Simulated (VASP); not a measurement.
Input of a VASP 6.6.1 run:

File INCAR:

```
  PREC = Accurate
  ENCUT = 520
  EDIFF = 1E-7
  ISMEAR = 1
  SIGMA = 1.0
  LREAL = False
  LASPH = True
  NELM = 80
  ALGO = Normal
  ISIF = 2
  LWAVE = False
  LCHARG = False
  GGA = PE
  NBANDS = 11
```

The input KPOINTS:

```
Automatic mesh
0
Gamma
  15 15 15
```

POSCAR

```
Ni
1.0
    0.0000000000      1.7572466680      1.7572466680
    1.7572466680      0.0000000000      1.7572466680
    1.7572466680      1.7572466680      0.0000000000
Ni
1
Direct
    0.0000000000      0.0000000000      0.0000000000
```

Potentials or basis: VASP PAW PBE potentials, release 64 (Ni).

Command:

```bash
$ cat potpaw_PBE.64/Ni/POTCAR > POTCAR
$ mpirun -np 1 vasp_std > vasp.out
```

**Question.** Estimate the band gap on the k mesh.

**Answer.** Zero (band 5 reaches 9.35 eV, above the bottom of band 6 at 8.40 eV).

**Question.** Estimate the pressure.

**Answer.** -0.7 GPa.

Caveat: the run has no spin polarisation. Spin polarisation is off, so any magnetic state and its effect on volume and gap are missing.

The PBE single point behind this needed 21 s on one MPI rank of AMD EPYC 7R13. The host was shared with other jobs, which can slow a run.
